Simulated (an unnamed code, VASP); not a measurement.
# One calculation of MgO, two programs

INCAR

```
SYSTEM = MgO
PREC     = Accurate       ! precision mode
ENCUT    = 520            ! plane-wave cutoff, eV
EDIFF    = 1E-6           ! SCF threshold, eV
ISMEAR   = 0              ! smearing method
SIGMA    = 0.05           ! smearing width, eV
LREAL    = .FALSE.        ! projectors in reciprocal space
LASPH    = .TRUE.         ! aspherical terms in the spheres
NELM     = 120            ! most SCF steps
ALGO     = Normal         ! electronic algorithm
ISIF     = 2              ! what is computed and relaxed
LWAVE    = .FALSE.        ! write WAVECAR
LCHARG   = .FALSE.        ! write CHGCAR
LDIPOL   = .TRUE.       
IDIPOL   = 3            
DIPOL    = 0.5 0.5 0.383
GGA      = PE             ! functional
IVDW     = 12             ! dispersion correction
NBANDS   = 16             ! bands
GGA_COMPAT= .FALSE.      
NELMDL   = -8
```

File KPOINTS:

```
Automatic mesh
0
G
  9 9 1
  0 0 0
```

POSCAR

```
MgO
1.0
    3.2945170974      0.0000000000      0.0000000000
   -1.6472585487      2.8531354995      0.0000000000
    0.0000000000      0.0000000000     17.5000000000
Mg O
2 2
Direct
    0.3333333333      0.6666666667      0.2571428571
    0.5000000000      1.3333333333      0.5085714286
    0.6666666667      0.3333333333      0.2571428571
    0.8333333333      1.0000000000      0.5085714286
```

Input for the unnamed code:

```yaml
crystal:
  lattice:
    - [3.2945170974, 0.0, 0.0]
    - [-1.6472585487, 2.8531354995, 0.0]
    - [0.0, 0.0, 17.5]
  atoms:
    - { symbol: Mg, position: [0.3333333333, 0.6666666667, 0.2571428571] }
    - { symbol: O, position: [0.6666666667, 0.3333333333, 0.2571428571] }
    - { symbol: Mg, position: [0.5, 1.3333333333, 0.5085714286] }
    - { symbol: O, position: [0.8333333333, 1.0, 0.5085714286] }
basis:
  ecutwfc: 420
kpoints:
  mp_grid: { grid: [9, 9, 1] }
hamiltonian:
  xc: pbe
  pseudopotentials: { kind: paw, paw: { folder: soft_1 } }
  dispersion: d3bj
scf:
  occupations: { method: gaussian, width: 0.05 }
output:
  forces: true
  eigenvalues: true
efield:
  axis: 3
  dipole_correction: true
  ramp_width: 0.04
```

Alike in both runs: task single point; functional PBE; dispersion D3(BJ); k mesh 9 × 9 × 1; occupations gaussian, width 0.05 eV; no spin polarisation.

```csv
,VASP,unnamed code
version,VASP 6.6.1,unnamed code
potentials or method,"VASP PAW PBE potentials, release 64 (Mg, O), cutoff 520 eV","scalar-relativistic, plane waves, PAW"
valence electrons in the cell,16,32
```

```csv
,VASP,unnamed code,unnamed code less VASP
gap on the k mesh at the Fermi level (eV),3.01,3.02,+0.013
least direct gap on the mesh (eV),3.34,3.35,+0.005
rms of the force components (eV/Å),0.033,0.032,-0.0003
```

VASP's potentials hold 16 valence electrons a cell and the unnamed code's 32, so a difference there can come from the potentials and not from the codes.

How long it took:

|  | unnamed code | VASP |
| --- | --- | --- |
| wall time | 7.1 s | not given |
| run on | 1 thread | 1 core |
| processor | Intel Xeon 6975P-C (Granite Rapids) | AMD EPYC 7R43 (Zen 3) |
| launch command | `dft run input.yaml --threads 1 --pin off --max-ram 3072MiB --backend cpu --events-out ev --progress --plain --runs-dir out` | `mpirun -np 1 vasp_std > vasp.out` |

Each run was timed once on a shared host, so it is rough. A time includes anything else that the run computed. The unnamed code was a development build.
